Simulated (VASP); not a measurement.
Wanted: the native input for a VASP 6.6.1 run.

```
Task                   : single point
Functional             : LDA
Potentials or basis    : VASP PAW LDA potentials, release 64 (Pd)
Cutoff                 : 400 eV
k mesh                 : 12 × 12 × 1
Occupations            : gaussian, width 0.1 eV
Spin                   : no spin polarisation
Dipole correction      : yes
Further INCAR settings : ALGO = Normal; EDIFF = 1e-06; NBANDS = 22; NELMDL = -8
```

The structure of Pd lies in POSCAR:

```
Pd
1.0
    2.7147214803      0.0000000000      0.0000000000
   -1.3573607402      2.3510177662      0.0000000000
    0.0000000000      0.0000000000     19.9331216155
Pd
3
Direct
    0.6666666667      0.3333333333      0.2006710277
    0.3333333333      0.6666666667      0.3118709115
    0.0000000000      0.0000000000      0.4230707953
```

These files were run (other wordings do the same):

INCAR

```
SYSTEM = Pd
  PREC = Accurate
  ENCUT = 400
  EDIFF = 1E-6
  ISMEAR = 0
  SIGMA = 0.1
  LREAL = .FALSE.
  LASPH = .TRUE.
  NELM = 120
  ALGO = Normal
  ISIF = 2
  LWAVE = .FALSE.
  LCHARG = .TRUE.
  LDIPOL = .TRUE.
  IDIPOL = 3
  DIPOL = 0.5 0.5 0.312
  GGA = CA
  LELF = .TRUE.
  LVHAR = .TRUE.
  LVACPOTAV = .TRUE.
  NBANDS = 22
  GGA_COMPAT = .FALSE.
  NELMDL = -8
```

KPOINTS

```
regular mesh
0
G
  12 12 1
  0 0 0
```

Potentials or basis: VASP PAW LDA potentials, release 64 (Pd).

The run is started by

```sh
$ cat potpaw_LDA.64/Pd/POTCAR > POTCAR
$ mpirun -np 1 vasp_std > vasp.out
```

Results of the run:

```yaml
Band_gap_on_the_k_mesh: zero (bands 15 and 16 overlap by 0.96 eV)
```

Wall time 70 s on 1 thread of Intel(R) Xeon(R) Processor (Emerald Rapids) (shared host), peak memory 0.18 GiB.
